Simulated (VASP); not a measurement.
WC:

```
CELL_PARAMETERS angstrom
0.00000 2.19268 2.19268
2.19268 0.00000 2.19268
2.19268 2.19268 0.00000
ATOMIC_POSITIONS crystal
W 0.00000 0.00000 0.00000
C 0.50000 0.50000 0.50000
```

Base run:

```yaml
Program: VASP 6.6.1
Functional: BLYP
Potentials_or_basis: VASP PAW PBE potentials, release 64 (W_sv, C)
Cutoff: 600 eV
k_mesh: 11 × 11 × 11
Occupations: fermi-dirac, width 0.1 eV
Spin: no spin polarisation
```

Its results: band gap on the k mesh zero (bands 9 and 10 overlap by 3.00 eV); pressure 14.2 GPa.

**Question.** The run is repeated on the same cell with these changes: functional from BLYP to PBEsol. What comes out?

**Answer.** Band gap on the k mesh zero (bands 9 and 10 overlap by 3.07 eV); pressure -8.9 GPa.

PBEsol binds more tightly than BLYP, so the same cell stands under less pressure.

Caveats: the PAW data sets were made with another functional, which shifts forces and pressure a little; spin-orbit coupling is left out, which moves the levels of the heavy elements; the cell stands under pressure (at least some runs); the cell stands under tension (at least some runs).

Wall-clock times with 2 atoms in the input: PBEsol single point, 75 s; BLYP single point, 99 s. They ran on one MPI rank of AMD EPYC 7R43 (Zen 3). Launch command: `mpirun -np 1 vasp_std > vasp.out`. This isn't a like-for-like benchmark. The hosts were shared with other jobs.
